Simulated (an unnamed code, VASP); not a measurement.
InC2: VASP beside the unnamed code

```
CELL_PARAMETERS angstrom
5.54909 0.00000 0.00000
0.00000 5.54909 0.00000
0.00000 0.00000 5.54909
ATOMIC_POSITIONS crystal
In 0.00000 0.00000 0.00000
In 0.50000 0.00000 0.50000
In 0.50000 0.50000 0.00000
In 0.00000 0.50000 0.50000
C 0.56711 0.93289 0.06711
C 0.93289 0.06711 0.56711
C 0.06711 0.56711 0.93289
C 0.43289 0.43289 0.43289
C 0.56711 0.56711 0.56711
C 0.93289 0.43289 0.06711
C 0.06711 0.93289 0.43289
C 0.43289 0.06711 0.93289
```

Alike in both runs: functional PBE; k mesh 8 × 8 × 8; occupations gaussian, width 0.1 eV; no spin polarisation.

The unnamed code relaxed the structure, and its values are those at the end. VASP's run is a single point on that final structure, the one shown.

|  | VASP | unnamed code |
| --- | --- | --- |
| version | VASP 6.6.1 | unnamed code |
| potentials or method | VASP PAW PBE potentials, release 64 (In_d, C) | scalar-relativistic, plane waves, PAW |
| plane-wave cutoff (eV) | 520 | 420 |
| valence electrons in the cell | 84 | 84 |

|  | VASP | unnamed code | unnamed code less VASP |
| --- | --- | --- | --- |
| gap on the k mesh at the Fermi level (eV) | none | none | - |
| pressure (GPa) | 0.2 | 0.0 | -0.21 |
| rms of the force components (eV/Å) | 0.037 | 0.006 | -0.0310 |

A gap of «none» marks a metal or a gap that the smearing closes.

Cost of the runs:

|  | VASP | unnamed code |
| --- | --- | --- |
| wall time | not given | 92 s |
| run on | 1 core | 1 thread |
| processor | Intel Xeon 6975P-C (Granite Rapids) | Arm Neoverse V2 |
| launch command | `mpirun -np 1 vasp_std > vasp.out` | `dft run input.yaml --threads 1 --pin off --max-ram 2560MiB --backend cpu --events-out ev --progress --plain --runs-dir out` |

Each time is that of a single run on a host shared with other jobs, which can slow it. The unnamed code's time covers its whole relaxation, of 4 steps. The unnamed code was a development build. These times show the scale of the cost.
